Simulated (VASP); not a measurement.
# Zr2S in VASP: a series of runs

Zr2S is run at these levels: PBE; tasks: single point.

Program: VASP 6.6.1. These are calculated values, not measurements. Logs are shortened: lines on timing, memory, paths and dates and some standing lists are left out, and cuts for length are marked.

**1. The cell of the first run**

The cell holds a slab with vacuum, 6 atoms: a = 3.313 Å, b = 3.313 Å, c = 22.338 Å, α = 90.00°, β = 90.00°, γ = 120.00°.

**2. Single point, PBE**

File INCAR:

```
PREC = Accurate
ENCUT = 520
EDIFF = 1E-6
ISMEAR = 0
SIGMA = 0.1
LREAL = F
LASPH = T
NELM = 80
ALGO = Normal
ISIF = 2
LWAVE = F
LCHARG = T
GGA = PE
LELF = T
LVHAR = T
NBANDS = 39
```

File KPOINTS:

```
Automatic mesh
0
Gamma
  6 6 1
```

File POSCAR:

```
Zr2S
1.0
    3.3134114972     -0.0000000033      0.0000000000
   -1.6567057457      2.8694985314      0.0000000000
    0.0000000000      0.0000000000     22.3378038784
Zr S
4 2
Direct
    0.3333333333      0.6666666667      0.2827280068
    0.6666666667      0.3333333333      0.5590690768
    0.3333333333      0.6666666667      0.4409309232
    0.6666666667      0.3333333333      0.7172719932
    0.3333333333      0.6666666667      0.6396268526
    0.6666666667      0.3333333333      0.3603731474
```

Potentials or basis: VASP PAW PBE potentials, release 64 (Zr_sv, S).

The run is started by

```console
cat potpaw_PBE.64/Zr_sv/POTCAR potpaw_PBE.64/S/POTCAR > POTCAR
mpirun -np 1 vasp_std > vasp.out
```

OUTCAR:

```text
PREC = Accurate
   ENCUT = 520
   EDIFF = 1E-6
   ISMEAR = 0
   LREAL = F
   LASPH = T
   NELM = 80
   ISIF = 2
   GGA = PE

 ion  position               nearest neighbor table
   1  0.333  0.667  0.283-   6 2.58   6 2.58   6 2.58   3 3.53
   2  0.667  0.333  0.559-   5 2.63   5 2.63   5 2.63   3 3.26   3 3.26   3 3.26   4 3.53
   3  0.333  0.667  0.441-   6 2.63   6 2.63   6 2.63   2 3.26   2 3.26   2 3.26   1 3.53
   4  0.667  0.333  0.717-   5 2.58   5 2.58   5 2.58   2 3.53
   5  0.333  0.667  0.640-   4 2.58   4 2.58   4 2.58   2 2.63   2 2.63   2 2.63
   6  0.667  0.333  0.360-   1 2.58   1 2.58   1 2.58   3 2.63   3 2.63   3 2.63

  LATTYP: Found a hexagonal cell.
 ALAT       =     3.3134114972
 C/A-ratio  =     6.7416328751

  Lattice vectors:

 A1 = (   3.3134114972,  -0.0000000033,   0.0000000000)
 A2 = (  -1.6567057457,   2.8694985314,   0.0000000000)
 A3 = (   0.0000000000,   0.0000000000,  22.3378038784)

Analysis of symmetry for initial positions (statically):
=====================================================================
 Subroutine PRICEL returns:
 Original cell was already a primitive cell.

 Routine SETGRP: Setting up the symmetry group for a
 hexagonal supercell.

 Subroutine GETGRP returns: Found 12 space group operations
 (whereof 12 operations were pure point group operations)
 out of a pool of 24 trial point group operations.

The static configuration has the point symmetry D_3d.

Analysis of symmetry for dynamics (positions and initial velocities):
=====================================================================
 Subroutine PRICEL returns:
 Original cell was already a primitive cell.

 Routine SETGRP: Setting up the symmetry group for a
 hexagonal supercell.

 Subroutine GETGRP returns: Found 12 space group operations
 (whereof 12 operations were pure point group operations)
 out of a pool of 24 trial point group operations.

The dynamic configuration has the point symmetry D_3d.

 Subroutine INISYM returns: Found 12 space group operations
 (whereof 12 operations are pure point group operations),
 and found     1 'primitive' translations

----------------------------------------------------------------------------------------

                                     Primitive cell

  volume of cell :     212.3840

  direct lattice vectors                    reciprocal lattice vectors
     3.313411497 -0.000000003  0.000000000     0.301803746  0.174246473  0.000000000
    -1.656705746  2.869498531  0.000000000     0.000000000  0.348492947  0.000000000
     0.000000000  0.000000000 22.337803878     0.000000000  0.000000000  0.044767158

  length of vectors
     3.313411497  3.313411497 22.337803878     0.348492947  0.348492947  0.044767158

  position of ions in fractional coordinates (direct lattice)
     0.333333333  0.666666667  0.282728007
     0.666666667  0.333333333  0.559069077
     0.333333333  0.666666667  0.440930923
     0.666666667  0.333333333  0.717271993
     0.333333333  0.666666667  0.639626853
     0.666666667  0.333333333  0.360373147

  ion indices of the primitive-cell ions
   primitive index   ion index
                 1           1
                 2           2
                 3           3
                 4           4
                 5           5
                 6           6

----------------------------------------------------------------------------------------

 KPOINTS: Automatic mesh

Automatic generation of k-mesh.
 Grid dimensions read from file:
 generate k-points for:    6    6    1

 Generating k-lattice:

  Cartesian coordinates                     Fractional coordinates (reciprocal lattice)
     0.050300624  0.029041079  0.000000000     0.166666667  0.000000000  0.000000000
     0.000000000  0.058082158  0.000000000    -0.000000000  0.166666667  0.000000000
     0.000000000  0.000000000  0.044767158     0.000000000  0.000000000  1.000000000

  Length of vectors
     0.058082158  0.058082158  0.044767158

  Shift w.r.t. Gamma in fractional coordinates (k-lattice)
     0.000000000  0.000000000  0.000000000

 Subroutine IBZKPT returns following result:
 ===========================================

 Found      7 irreducible k-points:

 Following reciprocal coordinates:
            Coordinates               Weight
  0.000000  0.000000  0.000000      1.000000
  0.166667  0.000000  0.000000      6.000000
  0.333333  0.000000  0.000000      6.000000
  0.500000  0.000000  0.000000      3.000000
  0.166667  0.166667  0.000000      6.000000
  0.333333  0.166667  0.000000     12.000000
  0.333333  0.333333  0.000000      2.000000
   k-points           NKPTS =      7   k-points in BZ     NKDIM =      7   number of bands    NBANDS=     39
   number of dos      NEDOS =    301   number of ions     NIONS =      6
   total plane-waves  NPLWV = 131712
   dimension x,y,z NGX =    28 NGY =   28 NGZ =  168
   dimension x,y,z NGXF=    56 NGYF=   56 NGZF=  336
   ions per type =               4   2
   NGX,Y,Z   is equivalent  to a cutoff of  14.05, 14.05, 12.50 a.u.
   NGXF,Y,Z  is equivalent  to a cutoff of  28.10, 28.10, 25.01 a.u.
 SYSTEM =  unknown system
   PREC   = accura    normal or accurate (medium, high low for compatibility)
   ISTART =      0    job   : 0-new  1-cont  2-samecut
   ICHARG =      2    charge: 1-file 2-atom 10-const
   ISPIN  =      1    spin polarized calculation?
   LNONCOLLINEAR =      F non collinear calculations
   LSORBIT =      F    spin-orbit coupling
   LASPH  =      T    aspherical Exc in radial PAW
   ENCUT  =  520.0 eV  38.22 Ry    6.18 a.u.   6.16  6.16 41.53*2*pi/ulx,y,z
   NELM   =     80;   NELMIN=  2; NELMDL= -5     # of ELM steps
   EDIFF  = 0.1E-05   stopping-criterion for ELM
   LREAL  =      F    real-space projection
   EDIFFG = 0.1E-04   stopping-criterion for IOM
   NSW    =      0    number of steps for IOM
   IBRION =     -1    ionic relax: 0-MD 1-quasi-New 2-CG
   NFREE  =      0    steps in history (QN), initial steepest desc. (CG)
   ISIF   =      2    stress and relaxation
   ISYM   =      2    0-nonsym 1-usesym 2-fastsym
   POTIM  = 0.5000    time-step for ionic-motion
   TEBEG  =    0.0;   TEEND  =   0.0 temperature during run
   PSTRESS=    0.0 pullay stress
   NELECT =      60.0000    total number of electrons
   NUPDOWN=      -1.0000    fix difference up-down
   EMIN   =  10.00;   EMAX   =-10.00  energy-range for DOS
   EFERMI =   0.00;   METHOD = LEGACY
   ISMEAR =     0;   SIGMA  =   0.10  broadening in eV -4-tet -1-fermi 0-gaus
   EFERMI_NEDOS =   21; number of points for ismear=-14 and -15
   IALGO  =     38    algorithm
   IMIX   =      4    mixing-type and parameters
     AMIX     =   0.40;   BMIX     =  1.00
     AMIX_MAG =   1.60;   BMIX_MAG =  1.00
  volume/ion in A,a.u.               =      35.40       238.87
  Fermi-wavevector in a.u.,A,eV,Ry     =   1.074199  2.029941 15.699802  1.153903
  Thomas-Fermi vector in A             =   2.210020
   LORBIT       =      0    0 simple, 1 ext, 2 COOP (PROOUT), +10 PAW based schemes
   GGA     = PE    functional components
   LHFCALC =     F    Hartree Fock is set to
   AEXX    =    0.0000 exact exchange contribution
   IVDW    =     0    specifies the selected vdW correction
   LEPSILON=     F    determine dielectric tensor
   LRPA    =     F    only Hartree local field effects (RPA)
 non-spin polarized calculation
 Gauss-broadening in eV      SIGMA  =   0.10
  energy-cutoff  :      520.00
  volume of cell :      212.38
 maximum number of plane-waves:      5760
 NGX is ok and might be reduce to    28
   NGX = 13   NGY = 13   NGZ = 83

 number of electron      60.0000001 magnetization

 Free energy of the ion-electron system (eV)
  ---------------------------------------------------
  ext. energy  EPLUGINS =         0.00000000
  ---------------------------------------------------
  free energy    TOTEN  =       -46.32613651 eV

  energy without entropy =      -46.27547295  energy(sigma->0) =      -46.30080473

 E-fermi :   3.5604     XC(G=0):  -7.1310

 val. band max:        3.4822719871   @ k =   0.3333   0.3333   0.0000
 cond. band min:       3.5844420805   @ k =   0.1667   0.0000   0.0000
 fundamental gap:      0.1021700934
 Fermi energy:         3.5604291338

 k-point     1 :       0.0000    0.0000    0.0000
  band No.  band energies     occupation
      1     -45.6670      2.00000
      2     -45.6670      2.00000
      3     -45.3200      2.00000
      4     -45.2652      2.00000
      5     -23.9602      2.00000
      6     -23.9467      2.00000
[... 31 lines left out ...]
     38       4.9579      0.00000
     39       4.9579      0.00000

 k-point     2 :       0.1667    0.0000    0.0000
  band No.  band energies     occupation
      1     -45.6512      2.00000
      2     -45.6512      2.00000
      3     -45.3009      2.00000
      4     -45.2525      2.00000
      5     -23.9283      2.00000
      6     -23.9184      2.00000
[... 31 lines left out ...]
     38       5.2617      0.00000
     39       5.4260      0.00000

 k-point     3 :       0.3333    0.0000    0.0000
  band No.  band energies     occupation
      1     -45.6195      2.00000
      2     -45.6195      2.00000
      3     -45.2604      2.00000
      4     -45.2288      2.00000
      5     -23.8686      2.00000
      6     -23.8661      2.00000
[... 31 lines left out ...]
     38       6.4223      0.00000
     39       6.4407      0.00000

 k-point     4 :       0.5000    0.0000    0.0000
  band No.  band energies     occupation
      1     -45.6035      2.00000
      2     -45.6035      2.00000
      3     -45.2374      2.00000
      4     -45.2195      2.00000
      5     -23.9296      2.00000
      6     -23.9288      2.00000
[... 31 lines left out ...]
     38       7.4358      0.00000
     39       7.4673      0.00000

 k-point     5 :       0.1667    0.1667    0.0000
  band No.  band energies     occupation
      1     -45.6274      2.00000
      2     -45.6274      2.00000
      3     -45.2709      2.00000
      4     -45.2343      2.00000
      5     -23.8814      2.00000
      6     -23.8767      2.00000
[... 31 lines left out ...]
     38       6.0997      0.00000
     39       6.2323      0.00000

 k-point     6 :       0.3333    0.1667    0.0000
  band No.  band energies     occupation
      1     -45.6035      2.00000
      2     -45.6035      2.00000
      3     -45.2375      2.00000
      4     -45.2194      2.00000
      5     -23.8628      2.00000
      6     -23.8616      2.00000
[... 31 lines left out ...]
     38       6.5381      0.00000
     39       7.0253      0.00000

 k-point     7 :       0.3333    0.3333    0.0000
  band No.  band energies     occupation
      1     -45.5956      2.00000
      2     -45.5956      2.00000
      3     -45.2204      2.00000
      4     -45.2204      2.00000
      5     -23.8124      2.00000
      6     -23.8124      2.00000
[... 31 lines left out ...]
     38       6.4403      0.00000
     39       6.5870      0.00000

------------------------ aborting loop because EDIFF is reached ----------------------------------------

  FORCE on cell =-STRESS in cart. coord.  units (eV):
  Direction    XX          YY          ZZ          XY          YZ          ZX
  --------------------------------------------------------------------------------------
  -------------------------------------------------------------------------------------
  Total        0.0212348      0.0212348      0.0348956      0.0000000      0.0000000      0.0000000
  in kB        0.1601904      0.1601904      0.2632446      0.0000000      0.0000000      0.0000000
  external PRESSURE =       0.1945418 kB  Pullay stress =       0.0000000 kB

 VOLUME and BASIS-vectors are now :
 -----------------------------------------------------------------------------
  energy-cutoff  :      520.00
  volume of cell :      212.38
      direct lattice vectors                 reciprocal lattice vectors
     3.313411497 -0.000000003  0.000000000     0.301803746  0.174246473  0.000000000
    -1.656705746  2.869498531  0.000000000     0.000000000  0.348492947  0.000000000
     0.000000000  0.000000000 22.337803878     0.000000000  0.000000000  0.044767158

 POSITION                                       TOTAL-FORCE (eV/Angst)
 -----------------------------------------------------------------------------------
      0.00000      1.91300      6.31552         0.000000     -0.000000      0.001567
      1.65671      0.95650     12.48838        -0.000000     -0.000000     -0.039009
      0.00000      1.91300      9.84943        -0.000000      0.000000      0.039009
      1.65671      0.95650     16.02228        -0.000000      0.000000     -0.001567
      0.00000      1.91300     14.28786         0.000000      0.000000      0.033093
      1.65671      0.95650      8.04994         0.000000      0.000000     -0.033093
 -----------------------------------------------------------------------------------
    total drift:                                0.000000     -0.000000      0.000000

  FREE ENERGIE OF THE ION-ELECTRON SYSTEM (eV)
  ---------------------------------------------------
  free  energy   TOTEN  =       -46.3261365128 eV

  energy  without entropy=      -46.2754729547  energy(sigma->0) =      -46.30080473
```

Run time: 1.8 min. Hardware: 1 thread of Intel Xeon Platinum 8559C (Emerald Rapids), shared host; peak memory 0.35 GiB.

Results:

```yaml
Free_energy: -46.3261 eV
Largest_force: 0.039 eV/Å
Band_gap_on_the_k_mesh: zero (band 30 reaches 4.01 eV, above the bottom of band 31 at 3.37 eV)
```

Forces in eV/Å, atoms in the order of the input:
```
Zr   0.000  0.000  0.002
Zr   0.000  0.000 -0.039
Zr   0.000  0.000  0.039
Zr   0.000  0.000 -0.002
S    0.000  0.000  0.033
S    0.000  0.000 -0.033
```

Caveat: the k points lie up to 0.36 Å⁻¹ apart.

[end of part 1 of 2]
